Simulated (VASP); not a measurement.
Here is a VASP 6.6.1 calculation.

Contents of INCAR:

```
  PREC = Accurate
  ENCUT = 600
  EDIFF = 1E-6
  ISMEAR = 0
  SIGMA = 0.1
  LREAL = False
  LASPH = True
  NELM = 120
  ALGO = Normal
  ISIF = 2
  LWAVE = False
  LCHARG = True
  GGA = PE
  LELF = True
  LVHAR = True
  NBANDS = 16
  GGA_COMPAT = False
```

File KPOINTS:

```
Automatic mesh
0
Gamma
  18 18 14
```

POSCAR

```
WC
1.0
    2.9217663846      0.0000000000      0.0000000000
   -1.4608831923      2.5303239129      0.0000000000
    0.0000000000      0.0000000000      2.8470781689
W C
1 1
Direct
    0.0000000000      0.0000000000      0.0000000000
    0.6666666667      0.3333333333      0.5000000000
```

Potentials or basis: VASP PAW PBE potentials, release 64 (W_sv, C).

Command:

```bash
$ cat potpaw_PBE.64/W_sv/POTCAR potpaw_PBE.64/C/POTCAR > POTCAR
$ mpirun -np 1 vasp_std > vasp.out
```

Q: What does it give for the band gap on the k mesh?

A: Zero (bands 9 and 10 overlap by 1.20 eV).

Q: What does it give for the pressure?

A: 1.0 GPa.

Stress tensor (GPa, compression positive):
```
0.88 0.00 0.00
0.00 0.88 0.00
0.00 0.00 1.17
```

Caveat: spin-orbit coupling is left out, which moves the levels of the heavy elements.

The PBE single point behind this (2 atoms in its input) took 77 s of wall time on one MPI rank of Intel Xeon (Emerald Rapids). The host was shared, so the time is rough.
